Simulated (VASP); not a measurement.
Set up this calculation in VASP 6.6.1, as the native input.

```
Task                   : relaxation of cell and atoms
Functional             : PBE
Potentials or basis    : VASP PAW PBE potentials, release 64 (Al, Ga_d)
Cutoff                 : 500 eV
k mesh                 : 3 × 3 × 5
Occupations            : gaussian, width 0.2 eV
Spin                   : no spin polarisation
Dipole correction      : no
Further INCAR settings : ALGO = Normal; EDIFF = 1e-07; IBRION = 2; EDIFFG = -0.08; NSW = 36; ISIF = 3
```

The structure of Al5Ga lies in POSCAR:

```
Al5Ga
1.0
    5.4386709600      0.0000000000      0.0000000000
    0.0000000000      5.4386709600      0.0000000000
    0.0000000000      0.0000000000      3.3124592200
Al Ga
5 1
Direct
    0.7215885200      0.7215885200      0.0000000000
    0.2784114800      0.2784114800      0.0000000000
    0.2784114800      0.7215885200      0.0000000000
    0.7215885200      0.2784114800      0.0000000000
    0.0000000000      0.0000000000      0.0000000000
    0.5000000000      0.5000000000      0.5000000000
```

The cell was generated, and may not be a known phase.

These files were run (other wordings do the same):

INCAR

```
PREC = Accurate
ENCUT = 500
EDIFF = 1E-7
ISMEAR = 0
SIGMA = 0.2
LREAL = False
LASPH = True
NELM = 120
ALGO = Normal
ISIF = 3
LWAVE = False
LCHARG = False
GGA = PE
IBRION = 2
NSW = 36
EDIFFG = -0.08
GGA_COMPAT = False
NELMIN = 4
```

KPOINTS

```
regular mesh
0
Gamma
  3 3 5
```

Potentials or basis: VASP PAW PBE potentials, release 64 (Al, Ga_d).

The run is started by

```bash
$ cat potpaw_PBE.64/Al/POTCAR potpaw_PBE.64/Ga_d/POTCAR > POTCAR
$ mpirun -np 1 vasp_std > vasp.out
```

Results of the run:

| Quantity | Value |
| --- | --- |
| Relaxed volume | 23.68 Å³/atom |
| Relaxed cell | a = 6.504 Å, b = 6.504 Å, c = 3.358 Å, α = 90.00°, β = 90.00°, γ = 90.00° |
| Space group after relaxing (to 0.1 Å) | P4/mmm (No. 123) |
| Energy gained by relaxing | 891.4 meV/atom |
| Ionic steps | 9 |
| Pressure after relaxing | 0.0 GPa |
| Largest force after relaxing | 0.073 eV/Å |
| Band gap on the k mesh | zero (bands 14 and 15 overlap by 1.60 eV) |

Caveat: the k points lie up to 0.37 Å⁻¹ apart in the final cell, too coarse for converged energies and pressures of a metal; the volume moved by over 15 % at a fixed basis, so the end points are rough; the relaxation stopped at a loose force limit of 0.08 eV/Å, so its end isn't a converged minimum.

Wall time 2.4 min on 1 thread of Intel Xeon 8481C (shared host), peak memory 0.2 GiB.
